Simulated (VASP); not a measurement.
A run of VASP 6.6.1 is set up as follows.

INCAR

```
SYSTEM = WSe2
  PREC = Accurate
  ENCUT = 520
  EDIFF = 1E-6
  ISMEAR = -1
  SIGMA = 0.08
  LREAL = .False.
  LASPH = .True.
  NELM = 100
  ALGO = Normal
  ISIF = 2
  LWAVE = .False.
  LCHARG = .True.
  GGA = PE
  LELF = .True.
  LVHAR = .True.
  NBANDS = 35
```

KPOINTS

```
regular mesh
0
Gamma
  11 11 3
  0 0 0
```

File POSCAR:

```
WSe2
1.0
    3.2899984505      0.0164499922      0.0164499922
   -1.6307531140      2.8409972404      0.0060211151
    0.0648500000      0.0648500000     12.9700000000
W Se
2 4
Direct
    0.3333333333      0.6666666667      0.2500000000
    0.6666666667      0.3333333333      0.7500000000
    0.3333333333      0.6666666667      0.6210000000
    0.6666666667      0.3333333333      0.1210000000
    0.3333333333      0.6666666667      0.8790000000
    0.6666666667      0.3333333333      0.3790000000
```

Potentials or basis: VASP PAW PBE potentials, release 64 (W_sv, Se).

Command:

```console
$ cat potpaw_PBE.64/W_sv/POTCAR potpaw_PBE.64/Se/POTCAR > POTCAR
$ mpirun -np 1 vasp_std > vasp.out
```

(1) Estimate the band gap on the k mesh.

(2) What does it give for the pressure?

(3) Predict the largest force.

## Answers

(1) 0.94 eV (least direct gap 1.72 eV).

(2) 4.1 GPa.

(3) 0.319 eV/Å.

Caveat: the cell differs from its parent crystal (equal xy, yz and zx shear strains of +1 %); the cell stands under pressure; spin-orbit coupling is left out, which moves the levels of the heavy elements.

Timing: the PBE single point behind this (6 atoms in its input) took 9.3 min on one MPI rank of Intel Xeon Platinum 8488C (Sapphire Rapids). The host was shared with other jobs.
